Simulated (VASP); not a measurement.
TiB3:

```
CELL_PARAMETERS angstrom
3.21350 0.00000 0.00000
0.00000 3.21350 0.00000
0.00000 0.00000 3.21350
ATOMIC_POSITIONS crystal
Ti 0.00000 0.00000 0.00000
B 0.00000 0.50000 0.50000
B 0.50000 0.00000 0.50000
B 0.50000 0.50000 0.00000
```

| Property | Result |
| --- | --- |
| Program | VASP 6.6.1 |
| Task | relaxation of cell and atoms |
| Functional | PBE |
| Potentials or basis | VASP PAW PBE potentials, release 64 (Ti_sv, B) |
| Cutoff | 500 eV |
| k mesh | 6 × 6 × 6 |
| Occupations | gaussian, width 0.1 eV |
| Spin | no spin polarisation |

At the start: pressure -6.7 GPa; volume 8.30 Å³/atom.

Task: How do energy, volume and symmetry change on relaxing?

Result: Over 3 steps the energy falls by 5.3 meV/atom and the volume is 8.05 Å³/atom (-3.0 %); space group Pm-3m (No. 221, to 0.1 Å) before and after.

The path:
```csv
step,energy change (eV),largest force (eV/Å),pressure (GPa),volume (Å³)
1,0.0000,0.0000,-6.68,33.18
2,-0.0109,0.0000,5.06,31.55
3,-0.0211,0.0000,-0.01,32.20
```

Final structure:
```
CELL_PARAMETERS angstrom
3.18150 0.00000 0.00000
0.00000 3.18150 0.00000
0.00000 0.00000 3.18150
ATOMIC_POSITIONS crystal
Ti 0.00000 0.00000 0.00000
B 0.00000 0.50000 0.50000
B 0.50000 0.00000 0.50000
B 0.50000 0.50000 0.00000
```

Caveat: an odd number of electrons without spin polarisation forces a metal; a magnetic or distorted state may lie lower.

Timing: the PBE cell relaxation behind this (4 atoms in its input) took 18 s of wall time on one MPI rank of Intel Xeon 8481C. Launch command: `mpirun -np 1 vasp_std > vasp.out`. The host was shared with other jobs.
